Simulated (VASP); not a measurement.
# Hf3C2 (P4/mmm) in VASP: notebook

The runs below take Hf3C2 through single point, with PBE.

All numbers are computed with VASP 6.6.1; they aren't measurements. Logs are shortened: lines on timing, memory, paths and dates and some standing lists are left out, and cuts for length are marked.

## Step 1: The cell of the first run

Symmetry: P4/mmm, No. 123, tetragonal system. The conventional cell has a = 4.331 Å, b = 4.331 Å, c = 5.614 Å, α = 90.00°, β = 90.00°, γ = 90.00°. Hf (site symmetry mmm) has 4 C at 2.28 Å and 4 Hf at 3.06 Å within 3.1 Å. Hf (site symmetry 4/mmm) has 2 C at 2.09 Å within 2.8 Å. Within 1.9 Å of C (site symmetry 4mm) lie 1 C at 1.44 Å.

The cell was generated, and may not be a known phase.

## Step 2: Single point, PBE

The input, INCAR:

```
SYSTEM = Hf3C2
PREC = Accurate
ENCUT = 600
EDIFF = 1E-6
ISMEAR = 0
SIGMA = 0.2
LREAL = .FALSE.
LASPH = .TRUE.
NELM = 120
ALGO = Normal
ISIF = 2
LWAVE = .FALSE.
LCHARG = .TRUE.
GGA = PE
LELF = .TRUE.
LVHAR = .TRUE.
NBANDS = 27
GGA_COMPAT = .FALSE.
```

The input, KPOINTS:

```
Automatic mesh
0
G
  4 4 3
  0 0 0
```

The input, POSCAR:

```
Hf3C2
1.0
    4.3305976175      0.0000000000      0.0000000000
    0.0000000000      4.3305976175      0.0000000000
    0.0000000000      0.0000000000      5.6143050782
Hf C
3 2
Direct
    0.5000000000      0.0000000000      0.0000000000
    0.0000000000      0.5000000000      0.0000000000
    0.0000000000      0.0000000000      0.5000000000
    0.0000000000      0.0000000000      0.8718672259
    0.0000000000      0.0000000000      0.1281327741
```

Potentials or basis: VASP PAW PBE potentials, release 64 (Hf_pv, C).

On the command line:

```console
$ cat potpaw_PBE.64/Hf_pv/POTCAR potpaw_PBE.64/C/POTCAR > POTCAR
$ mpirun -np 1 vasp_std > vasp.out
```

OUTCAR:

```text
SYSTEM = Hf3C2
   PREC = Accurate
   ENCUT = 600
   EDIFF = 1E-6
   ISMEAR = 0
   LREAL = .FALSE.
   LASPH = .TRUE.
   NELM = 120
   ISIF = 2
   GGA = PE

 ion  position               nearest neighbor table
   1  0.500  0.000  0.000-   4 2.28   5 2.28   4 2.28   5 2.28   2 3.06   2 3.06   2 3.06   2 3.06
                             3 3.55   3 3.55   3 3.55   3 3.55
   2  0.000  0.500  0.000-   4 2.28   5 2.28   4 2.28   5 2.28   1 3.06   1 3.06   1 3.06   1 3.06
                             3 3.55   3 3.55   3 3.55   3 3.55
   3  0.000  0.000  0.500-   4 2.09   5 2.09   1 3.55   2 3.55   1 3.55   2 3.55   2 3.55   2 3.55
                             1 3.55   1 3.55
   4  0.000  0.000  0.872-   5 1.44   3 2.09   1 2.28   2 2.28   2 2.28   1 2.28
   5  0.000  0.000  0.128-   4 1.44   3 2.09   1 2.28   2 2.28   2 2.28   1 2.28

  LATTYP: Found a simple tetragonal cell.
 ALAT       =     4.3305976175
 C/A-ratio  =     1.2964273235

  Lattice vectors:

 A1 = (   4.3305976175,   0.0000000000,   0.0000000000)
 A2 = (   0.0000000000,   4.3305976175,   0.0000000000)
 A3 = (   0.0000000000,   0.0000000000,   5.6143050782)

Analysis of symmetry for initial positions (statically):
=====================================================================
 Subroutine PRICEL returns:
 Original cell was already a primitive cell.

 Routine SETGRP: Setting up the symmetry group for a
 simple tetragonal supercell.

 Subroutine GETGRP returns: Found 16 space group operations
 (whereof 16 operations were pure point group operations)
 out of a pool of 16 trial point group operations.

The static configuration has the point symmetry D_4h.

Analysis of symmetry for dynamics (positions and initial velocities):
=====================================================================
 Subroutine PRICEL returns:
 Original cell was already a primitive cell.

 Routine SETGRP: Setting up the symmetry group for a
 simple tetragonal supercell.

 Subroutine GETGRP returns: Found 16 space group operations
 (whereof 16 operations were pure point group operations)
 out of a pool of 16 trial point group operations.

The dynamic configuration has the point symmetry D_4h.

 Subroutine INISYM returns: Found 16 space group operations
 (whereof 16 operations are pure point group operations),
 and found     1 'primitive' translations

[... 86 lines left out ...]
   NELM   =    120;   NELMIN=  2; NELMDL= -5     # of ELM steps
   EDIFF  = 0.1E-05   stopping-criterion for ELM
   LREAL  =      F    real-space projection
   EDIFFG = 0.1E-04   stopping-criterion for IOM
   NSW    =      0    number of steps for IOM
   IBRION =     -1    ionic relax: 0-MD 1-quasi-New 2-CG
   NFREE  =      0    steps in history (QN), initial steepest desc. (CG)
   ISIF   =      2    stress and relaxation
   ISYM   =      2    0-nonsym 1-usesym 2-fastsym
   POTIM  = 0.5000    time-step for ionic-motion
   TEBEG  =    0.0;   TEEND  =   0.0 temperature during run
   PSTRESS=    0.0 pullay stress
   NELECT =      38.0000    total number of electrons
   NUPDOWN=      -1.0000    fix difference up-down
   EMIN   =  10.00;   EMAX   =-10.00  energy-range for DOS
   EFERMI =   0.00;   METHOD = LEGACY
   ISMEAR =     0;   SIGMA  =   0.20  broadening in eV -4-tet -1-fermi 0-gaus
   EFERMI_NEDOS =   21; number of points for ismear=-14 and -15
   IALGO  =     38    algorithm
   IMIX   =      4    mixing-type and parameters
     AMIX     =   0.40;   BMIX     =  1.00
     AMIX_MAG =   1.60;   BMIX_MAG =  1.00
  volume/ion in A,a.u.               =      21.06       142.11
  Fermi-wavevector in a.u.,A,eV,Ry     =   1.165571  2.202610 18.484279  1.358556
  Thomas-Fermi vector in A             =   2.302095
   LORBIT       =      0    0 simple, 1 ext, 2 COOP (PROOUT), +10 PAW based schemes
   GGA     = PE    functional components
   LHFCALC =     F    Hartree Fock is set to
   AEXX    =    0.0000 exact exchange contribution
   IVDW    =     0    specifies the selected vdW correction
   LEPSILON=     F    determine dielectric tensor
   LRPA    =     F    only Hartree local field effects (RPA)
 non-spin polarized calculation
 Gauss-broadening in eV      SIGMA  =   0.20
  energy-cutoff  :      600.00
  volume of cell :      105.29
 maximum number of plane-waves:      3567
 NGX is ok and might be reduce to    36

 number of electron      38.0000000 magnetization

 Free energy of the ion-electron system (eV)
  ---------------------------------------------------
  ext. energy  EPLUGINS =         0.00000000
  ---------------------------------------------------
  free energy    TOTEN  =       -46.81498601 eV

  energy without entropy =      -46.71691809  energy(sigma->0) =      -46.76595205

 E-fermi :   3.1708     XC(G=0):  -9.8708

 val. band max:        3.1278768452   @ k =   0.2500   0.2500   0.3333
 cond. band min:       3.1760535974   @ k =   0.0000   0.0000   0.3333
 fundamental gap:      0.0481767523
 Fermi energy:         3.1708287108

 k-point     1 :       0.0000    0.0000    0.0000
  band No.  band energies     occupation
      1     -28.0909      2.00000
      2     -28.0909      2.00000
      3     -27.9821      2.00000
      4     -27.9796      2.00000
      5     -27.9796      2.00000
      6     -27.6859      2.00000
[... 349 lines left out ...]
     26       7.1328      0.00000
     27       7.2871      0.00000

------------------------ aborting loop because EDIFF is reached ----------------------------------------

  FORCE on cell =-STRESS in cart. coord.  units (eV):
  Direction    XX          YY          ZZ          XY          YZ          ZX
  --------------------------------------------------------------------------------------
  -------------------------------------------------------------------------------------
  Total       -0.3116822     -0.3116822     -0.2204619      0.0000000      0.0000000     -0.0000000
  in kB       -4.7427581     -4.7427581     -3.3546903      0.0000000      0.0000000     -0.0000000
  external PRESSURE =      -4.2800688 kB  Pullay stress =       0.0000000 kB

 VOLUME and BASIS-vectors are now :
 -----------------------------------------------------------------------------
  energy-cutoff  :      600.00
  volume of cell :      105.29
      direct lattice vectors                 reciprocal lattice vectors
     4.330597617  0.000000000  0.000000000     0.230915012  0.000000000  0.000000000
     0.000000000  4.330597617  0.000000000     0.000000000  0.230915012  0.000000000
     0.000000000  0.000000000  5.614305078     0.000000000  0.000000000  0.178116434

 POSITION                                       TOTAL-FORCE (eV/Angst)
 -----------------------------------------------------------------------------------
      2.16530      0.00000      0.00000         0.000000      0.000000      0.000000
      0.00000      2.16530      0.00000         0.000000      0.000000      0.000000
      0.00000      0.00000      2.80715         0.000000      0.000000      0.000000
      0.00000      0.00000      4.89493         0.000000      0.000000     -0.036430
      0.00000      0.00000      0.71938        -0.000000      0.000000      0.036430
 -----------------------------------------------------------------------------------
    total drift:                                0.000000      0.000000     -0.000000

  FREE ENERGIE OF THE ION-ELECTRON SYSTEM (eV)
  ---------------------------------------------------
  free  energy   TOTEN  =       -46.8149860106 eV

  energy  without entropy=      -46.7169180946  energy(sigma->0) =      -46.76595205
```

OSZICAR:

```text
N       E                     dE             d eps       ncg     rms          rms(c)
DAV:   1     0.164341596751E+03    0.16434E+03   -0.21831E+04   648   0.145E+03
DAV:   2    -0.439384811884E+02   -0.20828E+03   -0.20229E+03   780   0.339E+02
DAV:   3    -0.566870236941E+02   -0.12749E+02   -0.12562E+02   880   0.578E+01
DAV:   4    -0.570215363784E+02   -0.33451E+00   -0.33336E+00   896   0.929E+00
DAV:   5    -0.570300100991E+02   -0.84737E-02   -0.84675E-02   880   0.132E+00    0.732E+01
DAV:   6    -0.468343211547E+02    0.10196E+02   -0.47310E+01   798   0.258E+01    0.535E+01
DAV:   7    -0.469660779943E+02   -0.13176E+00   -0.61157E+00   804   0.991E+00    0.325E+01
DAV:   8    -0.469115365914E+02    0.54541E-01   -0.18896E+00   840   0.490E+00    0.742E+00
DAV:   9    -0.468186637570E+02    0.92873E-01   -0.52247E-01   816   0.225E+00    0.138E+00
DAV:  10    -0.468155024392E+02    0.31613E-02   -0.39493E-02   834   0.990E-01    0.121E+00
DAV:  11    -0.468152691077E+02    0.23333E-03   -0.22496E-03   836   0.261E-01    0.813E-01
DAV:  12    -0.468150007807E+02    0.26833E-03   -0.24482E-03   813   0.184E-01    0.203E-01
DAV:  13    -0.468149872071E+02    0.13574E-04   -0.20533E-04   815   0.674E-02    0.117E-01
DAV:  14    -0.468149855945E+02    0.16126E-05   -0.99947E-06   864   0.166E-02    0.749E-02
DAV:  15    -0.468149860106E+02   -0.41609E-06   -0.43099E-06   671   0.105E-02
   1 F= -.46814986E+02 E0= -.46765952E+02  d E =-.980679E-01
```

stdout:

```text
POSCAR found type information on POSCAR HfC
 POSCAR found :  2 types and       5 ions
 scaLAPACK will be used
 LDA part: xc-table for (Slater+PW92), standard interpolation
 POSCAR, INCAR and KPOINTS ok, starting setup
 FFT: planning ... GRIDC
 FFT: planning ... GRID_SOFT
 FFT: planning ... GRID
 WAVECAR not read
 entering main loop
```

Run time: 35 s. Hardware: 1 thread of Intel Xeon (Emerald Rapids), shared host; peak memory 0.25 GiB.

What came out:

| Item | Value |
| --- | --- |
| Free energy | -46.8150 eV |
| Pressure | -0.4 GPa |
| Largest force | 0.036 eV/Å |
| Band gap on the k mesh | zero (bands 19 and 20 overlap by 0.71 eV) |

Forces on the atoms (eV/Å):
```
Hf   0.000  0.000  0.000
Hf   0.000  0.000  0.000
Hf   0.000  0.000  0.000
C    0.000  0.000 -0.036
C    0.000  0.000  0.036
```

Caveat: the k points lie up to 0.37 Å⁻¹ apart, too coarse for converged energies and pressures of a metal; spin-orbit coupling is left out, which moves the levels of the heavy elements.

## Step 3: Single point, PBE

The input, INCAR:

```
SYSTEM = Hf3C2
  PREC = Accurate
  ENCUT = 600
  EDIFF = 1E-6
  ISMEAR = 0
  SIGMA = 0.2
  LREAL = .False.
  LASPH = .True.
  NELM = 120
  ALGO = Normal
  ISIF = 2
  LWAVE = .False.
  LCHARG = .False.
  GGA = PE
  NBANDS = 49
  GGA_COMPAT = .False.
```

The input, KPOINTS:

```
regular mesh
0
Gamma
  5 5 1
  0 0 0
```

The input, POSCAR:

```
Hf3C2
1.0
    3.0857080176      0.0000000000      0.0000000000
    0.0000000000      3.0857080176      0.0000000000
    0.0000000000      0.0000000000     17.2428173934
Hf C
6 4
Direct
    0.5000000000      0.5000000000      0.1509363408
    0.5000000000      0.5000000000      0.3454111730
    0.5000000000      0.5000000000      0.5000000000
    0.5000000000      0.5000000000      0.6545888270
    0.5000000000      0.5000000000      0.8490636592
    0.0000000000      0.0000000000      0.0000000000
    0.0000000000      0.0000000000      0.1303874822
    0.0000000000      0.0000000000      0.3973892661
    0.0000000000      0.0000000000      0.6026107339
    0.0000000000      0.0000000000      0.8696125178
```

Potentials or basis: VASP PAW PBE potentials, release 64 (Hf_pv, C).

On the command line:

```console
$ cat potpaw_PBE.64/Hf_pv/POTCAR potpaw_PBE.64/C/POTCAR > POTCAR
$ mpirun -np 1 vasp_std > vasp.out
```

It took 3.2 min on 1 thread of Intel Xeon 8481C, shared host; peak memory 0.33 GiB.

The run converged. Its results:

```yaml
Free_energy: -95.1318 eV
Pressure: -0.7 GPa
Largest_force: 0.099 eV/Å
Band_gap_on_the_k_mesh: zero (bands 38 and 39 overlap by 0.94 eV)
```

Forces on the atoms (eV/Å):
```
Hf   0.000  0.000 -0.001
Hf   0.000  0.000  0.099
Hf   0.000  0.000  0.000
Hf   0.000  0.000 -0.099
Hf   0.000  0.000  0.001
Hf   0.000  0.000  0.000
C    0.000  0.000 -0.048
C    0.000  0.000 -0.002
C    0.000  0.000  0.002
C    0.000  0.000  0.048
```

Levels at points of the mesh, in eV from the Fermi level:
```csv
k point,band 34,band 35,band 36,band 37,band 38,band 39,band 40,band 41,band 42,band 43
"(0.00, 0.00, 0.00)",-1.11,-0.97,-0.96,-0.51,-0.41,-0.41,-0.33,-0.33,-0.20,0.28
```

Caveat: the k points lie up to 0.41 Å⁻¹ apart, too coarse for converged energies and pressures of a metal; spin-orbit coupling is left out, which moves the levels of the heavy elements.

## Step 4: Single point, PBE

This run uses another cell than the first one, of 18.41 Å³/atom.

The input, INCAR:

```
SYSTEM = Hf3C2
PREC = Accurate
ENCUT = 600
EDIFF = 1E-6
ISMEAR = 0
SIGMA = 0.2
LREAL = .False.
LASPH = .True.
NELM = 120
ALGO = Normal
ISIF = 2
LWAVE = .False.
LCHARG = .True.
GGA = PE
LELF = .True.
LVHAR = .True.
NBANDS = 27
GGA_COMPAT = .False.
```

The input, KPOINTS:

```
regular mesh
0
Gamma
  5 5 3
  0 0 0
```

The input, POSCAR:

```
Hf3C2
1.0
    4.5365552768      0.0000000000      0.0000000000
    0.0000000000      4.5365552768      0.0000000000
    0.0000000000      0.0000000000      4.4716080487
Hf C
3 2
Direct
    0.5000000000      0.5000000000      0.5000000000
    0.0000000000      0.5000000000      0.0000000000
    0.5000000000      0.0000000000      0.0000000000
    0.0000000000      0.0000000000      0.0000000000
    0.5000000000      0.5000000000      0.0000000000
```

On the command line:

```console
$ cat potpaw_PBE.64/Hf_pv/POTCAR potpaw_PBE.64/C/POTCAR > POTCAR
$ mpirun -np 1 vasp_std > vasp.out
```

Wall time 40 s (1 thread of Intel Xeon 8481C, shared host); peak memory 0.21 GiB.

It converged, with:

```
Free energy            : -47.8869 eV
Pressure               : -0.4 GPa
Band gap on the k mesh : zero (bands 19 and 20 overlap by 1.29 eV)
```

Stress tensor (GPa, compression positive):
```
-0.35  0.00  0.00
 0.00 -0.35  0.00
 0.00  0.00 -0.46
```

Levels at points of the mesh, in eV from the Fermi level:
```
           k point  band 15  band 16  band 17  band 18  band 19  band 20  band 21  band 22  band 23  band 24
(0.00, 0.00, 0.00)    -1.59    -1.57    -1.36    -1.36    -1.24     0.13     0.44     0.44     2.90     3.19
```

Caveat: the k points lie up to 0.47 Å⁻¹ apart, too coarse for converged energies and pressures of a metal; spin-orbit coupling is left out, which moves the levels of the heavy elements.

## Step 5: Overview

| cell | k mesh | gap on the mesh (eV) | pressure (GPa) | largest force (eV/Å) |
| --- | --- | --- | --- | --- |
| a = 4.331, b = 4.331, c = 5.614 Å, 5 atoms, atomic positions A | 4 × 4 × 3 | none | -0.4 | 0.04 |
| a = 3.086, b = 3.086, c = 17.243 Å, 10 atoms, atomic positions B | 5 × 5 × 1 | none | -0.7 | 0.10 |
| a = 4.537, b = 4.537, c = 4.472 Å, 5 atoms, atomic positions C | 5 × 5 × 3 | none | -0.4 | - |

Alike in all rows: task single point; level PBE; potentials or basis VASP PAW PBE potentials, release 64 (Hf_pv, C); no spin polarisation; cutoff (eV) 600; smearing gaussian 0.2 eV.

Caveats: all runs use coarse meshes; spin-orbit coupling is left out, which moves the levels of the heavy elements.

Total energies depend on the potentials used, so only differences within one code and one set of settings carry meaning.

The gap in the log of VASP goes by the Fermi energy; the results here count the filled bands.